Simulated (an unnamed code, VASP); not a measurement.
# GeHSe2: VASP beside the unnamed code

```
CELL_PARAMETERS angstrom
3.49097 0.00000 0.00000
-1.74549 3.02327 0.00000
0.00000 0.00000 20.36950
ATOMIC_POSITIONS crystal
Ge 0.00000 0.00000 0.27908
Se 0.33333 0.66667 0.36179
Se 0.33333 0.66667 0.19637
H 0.55556 0.44444 0.37112
```

Alike in both runs: task single point; functional PBE; dispersion D3(BJ); k mesh 9 × 9 × 1; occupations gaussian, width 0.1 eV; collinear spin.

|  | VASP | unnamed code |
| --- | --- | --- |
| version | VASP 6.6.1 | unnamed code |
| potentials or method | VASP PAW PBE potentials, release 64 (Ge_d, Se, H) | scalar-relativistic, plane waves, PAW |
| plane-wave cutoff (eV) | 410 | 420 |
| valence electrons in the cell | 27 | 47 |

|  | VASP | unnamed code | unnamed code less VASP |
| --- | --- | --- | --- |
| gap on the k mesh at the Fermi level (eV) | none | none | - |
| rms of the force components (eV/Å) | 1.750 | 1.708 | -0.0422 |
| net moment per atom (μB) | 0.00 | 0.00 | 0.000 |
| work function, face that differs most (eV) | 5.67 | 5.67 | 0.000 |

Atom by atom the forces differ by 0.051 eV/Å (rms over components). A gap of «none» marks a metal or a gap that the smearing closes. VASP's potentials hold 27 valence electrons a cell and the unnamed code's 47, so a difference there can come from the potentials and not from the codes. The unnamed code's warnings: seeded moment not kept.

How long it took:

- unnamed code: 47 s of wall time on 1 thread of an Arm Neoverse V2, started by `dft run input.yaml --threads 1 --pin off --max-ram 3072MiB --backend cpu --events-out ev --progress --plain --runs-dir out`.

Each run was timed once on a shared host, so it is rough. A time includes anything else that the run computed. The unnamed code was a development build. These times show the scale of the cost.
